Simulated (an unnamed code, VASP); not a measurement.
**BaF2 in VASP and in the unnamed code**

```
Ba F
1.0
     0.00000    3.01507    3.01507
     3.01507    0.00000    3.01507
     3.01507    3.01507    0.00000
Ba F
1 2
Direct
  0.00000 0.00000 0.00000
  0.25000 0.25000 0.25000
  0.75000 0.75000 0.75000
```

Alike in both runs: task single point; functional PBE; k mesh 6 × 6 × 6; occupations fermi-dirac, width 0.05 eV; no spin polarisation.

|  | VASP | unnamed code |
| --- | --- | --- |
| version | VASP 6.6.1 | unnamed code |
| potentials or method | VASP PAW PBE potentials, release 64 (Ba_sv, F_h), cutoff 1350 eV | plane waves, PAW |
| valence electrons in the cell | 24 | 24 |

The unnamed code gave:

* pressure (GPa): 7.3

Problem. Estimate VASP's values.

Solution. Pressure (GPa): 8.8.

Spin-orbit coupling is off throughout.
